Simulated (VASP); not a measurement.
# InSi15C16 (a cell with a defect) in VASP: further runs

The runs below take InSi15C16 (a cell with a defect) through single point, with PBE, LDA.

Program: VASP 6.6.1. These are calculated values, not measurements. Logs are shortened: lines on timing, memory, paths and dates and some standing lists are left out, and cuts for length are marked.

### 1 The cell of the first run

The cell holds a defect, 32 atoms: a = 7.586 Å, b = 7.586 Å, c = 7.586 Å, α = 109.47°, β = 109.47°, γ = 109.47°.

### 2 Single point, PBE, collinear spin

INCAR reads:

```
SYSTEM = InSi15C16
PREC = Accurate
ENCUT = 520
EDIFF = 1E-6
ISMEAR = -1
SIGMA = 0.01
LREAL = Auto
LASPH = .TRUE.
NELM = 200
ALGO = Normal
ISIF = 2
LWAVE = .FALSE.
LCHARG = .TRUE.
ISPIN = 2
MAGMOM = 0 0 0 0 0 0 0 0 0 0 0 0 0 0 0 0.03 0.2 0.05 0.03 0.05 0.07 0.19 0.2 0.07 0.07 0.07 0.07 0.05 0.02 0.02 0.07 0.07
LORBIT = 11
NUPDOWN = 2.0
GGA = PE
LELF = .TRUE.
LVHAR = .TRUE.
NELECT = 136.0
NBANDS = 94
GGA_COMPAT = .FALSE.
```

KPOINTS reads:

```
Automatic mesh
0
G
  1 1 1
  0 0 0
```

POSCAR reads:

```
InSi15C16
1.0
   -4.3797238571      4.3797238571     -4.3797238571
    4.3797238571      4.3797238571      4.3797238571
    4.3797238571     -4.3797238571     -4.3797238571
Si In C
15 1 16
Direct
   -0.0021447197     -0.0028866660      0.7426649566
   -0.0043855040      0.2495580769      0.5020148368
   -0.0044218100      0.5021863913      0.2493238313
   -0.0021980063      0.7428848809     -0.0031739785
    0.2502867839     -0.0045966276      0.5017734173
    0.2503017869      0.5020253929     -0.0048809094
    0.2493165247      0.7480589882      0.7477987194
    0.5055911461     -0.0010696682      0.2493041247
    0.5056256953      0.2495468704     -0.0013213821
    0.5044142509      0.5036812980      0.7559106010
    0.5044507544      0.7562128506      0.5034724214
    0.7429490159     -0.0030296765     -0.0032679961
    0.7508524677      0.2495561978      0.7508085482
    0.7562115506      0.5001975416      0.4999503898
    0.7508209706      0.7510484962      0.2492810912
    0.2523897679      0.2495844797      0.2493104198
   -0.0369433224     -0.0356324117     -0.0358646392
   -0.0017014880      0.2495765646      0.7523746404
    0.0039616277      0.5011407725      0.5009010039
   -0.0016794044      0.7526273890      0.2493234670
    0.2508259068     -0.0012403068      0.7530562217
    0.2481540154      0.2495516744      0.5343228759
    0.2482164027      0.5347066371      0.2493186186
    0.2508119630      0.7533186122     -0.0014951030
    0.5016284944      0.0041463139      0.5001472446
    0.5287420152      0.2495314081      0.2492295267
    0.5016285248      0.5003795943      0.0038589946
    0.4952724763      0.7465118019      0.7462612552
    0.7523975523     -0.0020230790      0.2493401733
    0.7524042248      0.2495784301     -0.0023064381
    0.7470391841      0.4949727332      0.7455579867
    0.7470607585      0.7458264833      0.4947436349
```

Potentials or basis: VASP PAW PBE potentials, release 64 (Si, In_d, C).

Run with:

```console
$ cat potpaw_PBE.64/Si/POTCAR potpaw_PBE.64/In_d/POTCAR potpaw_PBE.64/C/POTCAR > POTCAR
$ mpirun -np 1 vasp_gam > vasp.out
```

OUTCAR:

```text
SYSTEM = InSi15C16
   PREC = Accurate
   ENCUT = 520
   EDIFF = 1E-6
   ISMEAR = -1
   LREAL = Auto
   LASPH = .TRUE.
   NELM = 200
   ISIF = 2
   ISPIN = 2
   LORBIT = 11
   NUPDOWN = 2.0
   GGA = PE
   NELECT = 136.0

 ion  position               nearest neighbor table
   1  0.998  0.997  0.743-  17 1.87  21 1.89  18 1.89  32 1.90   2 3.05  15 3.06   5 3.06  11 3.06
                            14 3.08  13 3.09   7 3.10   6 3.13  16 3.14   9 3.15
   2  0.996  0.250  0.502-  22 1.85  29 1.89  19 1.89  18 1.89   8 3.04  14 3.04   1 3.05   6 3.05
                            13 3.06   7 3.09  15 3.09  12 3.13   3 3.13  16 3.16
   3  0.996  0.502  0.249-  23 1.85  19 1.89  30 1.89  20 1.89   9 3.04  14 3.04   4 3.06   5 3.06
                            15 3.06   7 3.09  13 3.09  12 3.13   2 3.13  16 3.16
   4  0.998  0.743  0.997-  17 1.87  24 1.89  20 1.89  31 1.90   3 3.06  13 3.06   6 3.06  10 3.06
                            14 3.08  15 3.09   7 3.10   5 3.13  16 3.14   8 3.15
   5  0.250  0.995  0.502-  22 1.87  25 1.89  20 1.89  21 1.90   3 3.06   7 3.06   1 3.06  11 3.06
                             9 3.08  15 3.09  13 3.10   4 3.13  16 3.14   8 3.15  10 3.15
   6  0.250  0.502  0.995-  23 1.87  27 1.89  18 1.89  24 1.90   2 3.05   7 3.06  10 3.06   4 3.06
                             8 3.08  13 3.09  15 3.10   1 3.13  16 3.14   9 3.15  11 3.15
   7  0.249  0.748  0.748-  19 1.87  28 1.87  21 1.88  24 1.89  14 3.05   6 3.06   5 3.06  12 3.06
                             3 3.09   2 3.09  11 3.09  10 3.09   1 3.10   4 3.10   9 3.11   8 3.11
   8  0.506  0.999  0.249-  26 1.85  29 1.87  24 1.90  25 1.90  12 3.04   2 3.04  15 3.05  11 3.08
                             6 3.08   9 3.10  14 3.10  13 3.11   7 3.11  16 3.12   5 3.15   4 3.15
   9  0.506  0.250  0.999-  26 1.85  30 1.87  21 1.90  27 1.90  12 3.03   3 3.04  13 3.05  10 3.08
[... 17 lines left out ...]
  19  0.004  0.501  0.501-   7 1.87  14 1.87   3 1.89   2 1.89
  20  0.998  0.753  0.249-  15 1.87   5 1.89   4 1.89   3 1.89
  21  0.251  0.999  0.753-   7 1.88   1 1.89   5 1.90   9 1.90
  22  0.248  0.250  0.534-   2 1.85  10 1.87   5 1.87  16 2.17
[... 8 lines left out ...]
  31  0.747  0.495  0.746-  13 1.88  10 1.89   4 1.90  14 1.90
  32  0.747  0.746  0.495-  15 1.89  11 1.89   1 1.90  14 1.90

  LATTYP: Found a body centered cubic cell.
 ALAT       =     8.7594477142

  Lattice vectors:

 A1 = (  -4.3797238571,   4.3797238571,  -4.3797238571)
 A2 = (   4.3797238571,   4.3797238571,   4.3797238571)
 A3 = (   4.3797238571,  -4.3797238571,  -4.3797238571)

Analysis of symmetry for initial positions (statically):
=====================================================================
 Subroutine PRICEL returns:
 Original cell was already a primitive cell.

 Routine SETGRP: Setting up the symmetry group for a
 body centered cubic supercell.

 Subroutine GETGRP returns: Found  1 space group operations
 (whereof  1 operations were pure point group operations)
 out of a pool of 48 trial point group operations.

The static configuration has the point symmetry C_1 .

Analysis of symmetry for dynamics (positions and initial velocities):
=====================================================================
 Subroutine PRICEL returns:
 Original cell was already a primitive cell.

 Routine SETGRP: Setting up the symmetry group for a
 body centered cubic supercell.

 Subroutine GETGRP returns: Found  1 space group operations
 (whereof  1 operations were pure point group operations)
 out of a pool of 48 trial point group operations.

The dynamic configuration has the point symmetry C_1 .

Analysis of structural, dynamic, and magnetic symmetry:
=====================================================================
 Subroutine PRICEL returns:
 Original cell was already a primitive cell.

 Routine SETGRP: Setting up the symmetry group for a
 body centered cubic supercell.

 Subroutine GETGRP returns: Found  1 space group operations
 (whereof  1 operations were pure point group operations)
[... 48 lines left out ...]
  ---------------------------------------------------
  free energy    TOTEN  =      -238.59996690 eV

  energy without entropy =     -238.59988601  energy(sigma->0) =     -238.59992646

 E-fermi :   8.5388     XC(G=0): -11.3413

 val. band max:        8.4616701955   @ k =   0.0000   0.0000   0.0000
 cond. band min:       8.6224259585   @ k =   0.0000   0.0000   0.0000
 fundamental gap:      0.1607557630
 Fermi energy:         8.6746249260

 spin component 1

 k-point     1 :       0.0000    0.0000    0.0000
  band No.  band energies     occupation
      1      -7.1517      1.00000
      2      -5.7865      1.00000
      3      -5.7863      1.00000
      4      -5.7570      1.00000
      5      -5.2718      1.00000
      6      -5.2714      1.00000
[... 72 lines left out ...]
     79      13.5969      0.00000
     80      13.6355      0.00000
 Fermi energy:         8.5388081476

 spin component 2

 k-point     1 :       0.0000    0.0000    0.0000
  band No.  band energies     occupation
      1      -7.0697      1.00000
      2      -5.7190      1.00000
      3      -5.6867      1.00000
      4      -5.6863      1.00000
      5      -5.2522      1.00000
      6      -5.2520      1.00000
[... 72 lines left out ...]
     79      13.6378      0.00000
     80      13.6740      0.00000
 [bands above 80 left out]

------------------------ aborting loop because EDIFF is reached ----------------------------------------

  FORCE on cell =-STRESS in cart. coord.  units (eV):
  Direction    XX          YY          ZZ          XY          YZ          ZX
  --------------------------------------------------------------------------------------
  -------------------------------------------------------------------------------------
  Total        4.5616370      4.5368603      4.4747860     -2.8345751     -2.7822975      2.8003412
  in kB       21.7485910     21.6304628     21.3345103    -13.5144499    -13.2652051     13.3512321
  external PRESSURE =      21.5711880 kB  Pullay stress =       0.0000000 kB

 VOLUME and BASIS-vectors are now :
 -----------------------------------------------------------------------------
  energy-cutoff  :      520.00
  volume of cell :      336.05
      direct lattice vectors                 reciprocal lattice vectors
    -4.379723857  4.379723857 -4.379723857     0.000000000  0.114162449 -0.114162449
     4.379723857  4.379723857  4.379723857     0.114162449  0.114162449  0.000000000
     4.379723857 -4.379723857 -4.379723857     0.114162449  0.000000000 -0.114162449

 POSITION                                       TOTAL-FORCE (eV/Angst)
 -----------------------------------------------------------------------------------
      3.24942      5.48474     -3.25592         0.036304     -0.068265     -0.099687
     -1.06883      3.25483     -5.46621        -0.103441      0.105416     -0.165554
     -1.06895      5.46783     -3.25289        -0.103286      0.171870     -0.103291
      3.24936      3.25791     -5.48229         0.035001      0.099600      0.063493
      5.46103      3.25815      1.06578         0.066612      0.102741      0.033826
      5.46083     -1.06336     -3.25587         0.068298     -0.035688     -0.102683
[... 24 lines left out ...]
      2.16136      2.17433     -4.36932         0.104828      0.110264      0.186309
      2.16143      4.37159     -2.17225         0.104399     -0.186560     -0.109507
 -----------------------------------------------------------------------------------
    total drift:                                0.002583      0.002695     -0.000040

  FREE ENERGIE OF THE ION-ELECTRON SYSTEM (eV)
  ---------------------------------------------------
  free  energy   TOTEN  =      -238.5999669024 eV

  energy  without entropy=     -238.5998860094  energy(sigma->0) =     -238.59992646

 total charge

# of ion       s       p       d       tot
------------------------------------------
    1        0.703   0.969   0.000   1.672
    2        0.702   0.973   0.000   1.675
    3        0.702   0.973   0.000   1.675
    4        0.703   0.969   0.000   1.672
    5        0.703   0.969   0.000   1.672
    6        0.703   0.969   0.000   1.672
[... 24 lines left out ...]
   31        0.827   1.704   0.000   2.531
   32        0.827   1.703   0.000   2.530
--------------------------------------------------
tot         24.675  42.865   9.943  77.483

 magnetization (x)

# of ion       s       p       d       tot
------------------------------------------
    1       -0.003  -0.002   0.000  -0.005
    2       -0.002  -0.004   0.000  -0.006
    3       -0.002  -0.004   0.000  -0.006
    4       -0.003  -0.002   0.000  -0.005
    5       -0.003  -0.002   0.000  -0.005
    6       -0.003  -0.002   0.000  -0.005
[... 24 lines left out ...]
   31        0.003   0.056   0.000   0.059
   32        0.003   0.056   0.000   0.059
--------------------------------------------------
tot          0.023   1.103   0.022   1.148
```

Wall time 4.7 min (1 thread of Intel Xeon 8481C, shared host); peak memory 0.54 GiB.

What came out:

```yaml
Free_energy: -238.6000 eV
Largest_force: 0.303 eV/Å
Net_moment: 2.00 μB per cell
Site_moments: Si -0.01, +0.01, -0.00 (each value once); In +0.10; C +0.17, +0.04, +0.02, +0.06, +0.16 (each value once) μB
Valence_electrons_inside_the_program's_atomic_spheres: Si 1.67, 1.68, 1.69 (each value once); In 11.77; C 2.51, 2.54, 2.55, 2.53 (each value once)
```

Forces in eV/Å, atoms in the order of the input:
```
Si   0.036 -0.068 -0.100
Si  -0.103  0.105 -0.166
Si  -0.103  0.172 -0.103
Si   0.035  0.100  0.063
Si   0.067  0.103  0.034
Si   0.068 -0.036 -0.103
Si   0.001  0.025 -0.026
Si   0.008 -0.079  0.003
Si   0.006 -0.001  0.082
Si  -0.098 -0.063  0.032
Si  -0.098 -0.033  0.063
Si  -0.178  0.106 -0.105
Si  -0.023  0.021 -0.004
Si   0.078 -0.005  0.006
Si  -0.023  0.002 -0.026
In   0.135 -0.142  0.148
C    0.059  0.097 -0.093
C   -0.044  0.041 -0.094
C   -0.224 -0.140  0.132
C   -0.043  0.089 -0.038
C    0.189  0.113  0.104
C   -0.102  0.101  0.059
C   -0.102 -0.061 -0.094
C    0.188 -0.105 -0.109
C   -0.112 -0.106  0.189
C    0.102 -0.096  0.095
C   -0.114 -0.189  0.105
C   -0.086  0.038 -0.036
C    0.136  0.228  0.136
C    0.137 -0.139 -0.232
C    0.105  0.110  0.186
C    0.104 -0.187 -0.110
```

Caveat: the k points lie up to 1.01 Å⁻¹ apart, too coarse for converged energies, forces and pressures; the cell carries a net charge on a neutralising background, which shifts energy and pressure; the cell is charged against a uniform background, so pressure and absolute levels hang on convention; spin-orbit coupling is left out, which moves the levels of the heavy elements; the total moment is fixed, so each spin has its own Fermi level and the state may be an excited one.

### 3 Single point, LDA

INCAR reads:

```
SYSTEM = InSi15C16
PREC = Accurate
ENCUT = 520
EDIFF = 1E-6
ISMEAR = -1
SIGMA = 0.01
LREAL = Auto
LASPH = .True.
NELM = 120
ALGO = Normal
ISIF = 2
LWAVE = .False.
LCHARG = .False.
GGA = CA
NELECT = 136.0
NBANDS = 90
GGA_COMPAT = .False.
```

KPOINTS reads:

```
Automatic mesh
0
Gamma
  1 1 1
  0.25 0.25 0.25
```

POSCAR reads:

```
InSi15C16
1.0
   -4.3797238571      4.3797238571     -4.3797238571
    4.3797238571      4.3797238571      4.3797238571
    4.3797238571     -4.3797238571     -4.3797238571
Si In C
15 1 16
Direct
   -0.0033167930     -0.0033341454      0.7421675195
   -0.0031084487      0.2499204740      0.5019766720
   -0.0032919049      0.5031842794      0.2486702105
   -0.0032033064      0.7434861221     -0.0044716043
    0.2499211656     -0.0031814580      0.5020442377
    0.2498891225      0.5031086450     -0.0046717093
    0.2498119026      0.7499397596      0.7486378459
    0.5032006837     -0.0033387764      0.2486523420
    0.5031415621      0.2499101907     -0.0045781234
    0.5029898611      0.5030120863      0.7550373599
    0.5032220490      0.7563319262      0.5019823825
    0.7434029673     -0.0034223247     -0.0046471596
    0.7500265535      0.2499385329      0.7486891747
    0.7564487089      0.5031211385      0.5018450296
    0.7498096093      0.7497736954      0.2485673594
    0.2499019658      0.2499365430      0.2486456209
   -0.0338048054     -0.0337517104     -0.0351249445
   -0.0015344980      0.2499205828      0.7516681862
    0.0044276625      0.5013253928      0.5000656452
   -0.0015269737      0.7530333321      0.2486953586
    0.2499133236     -0.0015835141      0.7516731958
    0.2499397322      0.2498872821      0.5319652419
    0.2499186563      0.5336425911      0.2485273475
    0.2499188458      0.7530019077     -0.0028462148
    0.5013290168      0.0044258840      0.5001060538
    0.5335511858      0.2498944663      0.2486112231
    0.5013590387      0.5013802447      0.0031029464
    0.4952917966      0.7468184741      0.7455990826
    0.7530334080     -0.0015712140      0.2486708978
    0.7530177838      0.2499328840     -0.0028338643
    0.7468278359      0.4954362137      0.7455665334
    0.7468591475      0.7468147932      0.4940797990
```

Potentials or basis: VASP PAW LDA potentials, release 64 (Si, In_d, C).

Run with:

```console
$ cat potpaw_LDA.64/Si/POTCAR potpaw_LDA.64/In_d/POTCAR potpaw_LDA.64/C/POTCAR > POTCAR
$ mpirun -np 1 vasp_std > vasp.out
```

It took 2.1 min on 1 thread of Intel Xeon 8481C, shared host; peak memory 0.34 GiB.

Results (log left out):

```
Free energy   : -265.4138 eV
Largest force : 0.145 eV/Å
```

Forces on the atoms (eV/Å):
```
Si   0.014 -0.012 -0.014
Si  -0.018  0.010 -0.005
Si  -0.019  0.011 -0.018
Si   0.022  0.015  0.022
Si   0.013  0.018  0.017
Si   0.021 -0.011 -0.019
Si  -0.005  0.004 -0.003
Si   0.023  0.017  0.015
Si   0.014 -0.015 -0.016
Si  -0.015 -0.016  0.011
Si  -0.014 -0.016  0.022
Si   0.000  0.019 -0.018
Si   0.003 -0.004  0.002
Si  -0.013 -0.026  0.017
Si   0.006  0.007  0.002
In  -0.032  0.028  0.020
C    0.077  0.084 -0.081
C   -0.009  0.006  0.017
C    0.024 -0.003 -0.002
C   -0.006 -0.023 -0.009
C   -0.012  0.006  0.007
C   -0.073  0.074  0.073
C   -0.082 -0.084 -0.078
C   -0.019 -0.008 -0.011
C   -0.008 -0.003 -0.025
C    0.083 -0.080  0.088
C   -0.012  0.011  0.002
C    0.013  0.004 -0.007
C    0.008 -0.021  0.007
C    0.008 -0.012  0.018
C    0.001  0.005 -0.026
C    0.007  0.017 -0.008
```

Levels at points of the mesh, in eV from the Fermi level:
| k point | band 66 | band 67 | band 68 | band 69 | band 70 | band 71 | band 72 | band 73 |
| --- | --- | --- | --- | --- | --- | --- | --- | --- |
| (0.25, 0.25, 0.25) | -0.66 | -0.01 | -0.01 | -0.01 | 3.58 | 3.58 | 3.58 | 3.58 |

Caveat: the k points lie up to 1.01 Å⁻¹ apart, too coarse for converged energies, forces and pressures; the cell carries a net charge on a neutralising background, which shifts energy and pressure; the cell is charged against a uniform background, so pressure and absolute levels hang on convention; spin-orbit coupling is left out, which moves the levels of the heavy elements.

### 4 Single point, PBE

INCAR reads:

```
PREC = Accurate ; ENCUT = 520
EDIFF = 1E-6 ; ISMEAR = -1
SIGMA = 0.01 ; LREAL = Auto
LASPH = True ; NELM = 120
ALGO = Normal ; ISIF = 2
LWAVE = False ; LCHARG = False
GGA = PE ; NBANDS = 90
NELECT = 138.0 ; GGA_COMPAT = False
```

KPOINTS reads:

```
regular mesh
0
Gamma
  1 1 1
```

POSCAR reads:

```
InSi15C16
1.0
   -4.3797238571      4.3797238571     -4.3797238571
    4.3797238571      4.3797238571      4.3797238571
    4.3797238571     -4.3797238571     -4.3797238571
Si In C
15 1 16
Direct
   -0.0051064567     -0.0054026512      0.7442811283
    0.0004867386      0.2497340580      0.5040862352
    0.0004888415      0.5048746923      0.2489535509
   -0.0051040758      0.7450686653     -0.0061820842
    0.2500237538      0.0001978669      0.5040841016
    0.2500224992      0.5048638030     -0.0005854969
    0.2500245956      0.7497296304      0.7489522429
    0.5051566855      0.0001991920      0.2489525695
    0.5051578945      0.2497292207     -0.0005845908
    0.4995606589      0.4992721218      0.7536246735
    0.4995619353      0.7544096434      0.4984901020
    0.7453584346     -0.0053989960     -0.0061786709
    0.7500292788      0.2497398065      0.7489539070
    0.7546926167      0.4992684533      0.4984898031
    0.7500210248      0.7497313067      0.2489478816
    0.2500234961      0.2497440301      0.2489585703
   -0.0310990490     -0.0313868469     -0.0321704772
   -0.0020809436      0.2497341346      0.7517520976
    0.0049295553      0.5018449895      0.5010627699
   -0.0020846237      0.7525353222      0.2489496972
    0.2500227065     -0.0023816694      0.7517491137
    0.2500264442      0.2497351068      0.5300818446
    0.2500240042      0.5308603151      0.2489548020
    0.2500295940      0.7525325453     -0.0031507630
    0.5021364618      0.0046475347      0.5010700453
    0.5311432671      0.2497355053      0.2489548439
    0.5021380548      0.5018382183      0.0038585039
    0.4951169497      0.7469345259      0.7461607241
    0.7528215275     -0.0023717809      0.2489590701
    0.7528248205      0.2497345085     -0.0031567385
    0.7472338720      0.4948330602      0.7461582286
    0.7472239970      0.7469396055      0.4940433532
```

Potentials or basis: VASP PAW PBE potentials, release 64 (Si, In_d, C).

Run with:

```console
$ cat potpaw_PBE.64/Si/POTCAR potpaw_PBE.64/In_d/POTCAR potpaw_PBE.64/C/POTCAR > POTCAR
$ mpirun -np 1 vasp_gam > vasp.out
```

Wall time 80 s (1 thread of Intel Xeon 8481C, shared host); peak memory 0.4 GiB.

It converged, with:

```
Free energy   : -221.5136 eV
Largest force : 0.387 eV/Å
```

Forces in eV/Å, atoms in the order of the input:
```
Si   0.007 -0.041 -0.005
Si  -0.005  0.005 -0.039
Si  -0.005  0.037 -0.006
Si   0.006  0.005  0.039
Si   0.039  0.005  0.005
Si   0.040 -0.006 -0.007
Si   0.001  0.000  0.000
Si   0.006  0.039  0.004
Si   0.007 -0.005 -0.041
Si  -0.006 -0.039  0.004
Si  -0.005 -0.006  0.037
Si  -0.037  0.005 -0.004
Si   0.000  0.000 -0.001
Si  -0.037 -0.004  0.006
Si   0.001  0.000  0.000
In  -0.035  0.023  0.023
C   -0.074 -0.074  0.070
C   -0.174  0.173 -0.297
C   -0.292 -0.172  0.171
C   -0.170  0.295 -0.174
C    0.296  0.173  0.172
C    0.077 -0.077 -0.077
C    0.075  0.073  0.073
C    0.297 -0.171 -0.171
C   -0.170 -0.174  0.295
C   -0.075  0.071 -0.074
C   -0.174 -0.299  0.174
C   -0.291  0.172 -0.172
C    0.173  0.296  0.170
C    0.175 -0.174 -0.298
C    0.174  0.169  0.296
C    0.175 -0.298 -0.173
```

Levels at points of the mesh, in eV from the Fermi level:
```tsv
k point	band 65	band 66	band 67	band 68	band 69	band 70	band 71	band 72	band 73	band 74
(0.00, 0.00, 0.00)	-1.13	-1.13	-0.32	-0.32	-0.32	0.90	0.90	0.90	3.69	3.70
```

Caveat: the k points lie up to 1.01 Å⁻¹ apart, too coarse for converged energies, forces and pressures; the cell carries a net charge on a neutralising background, which shifts energy and pressure; the cell is charged against a uniform background, so pressure and absolute levels hang on convention; spin-orbit coupling is left out, which moves the levels of the heavy elements.
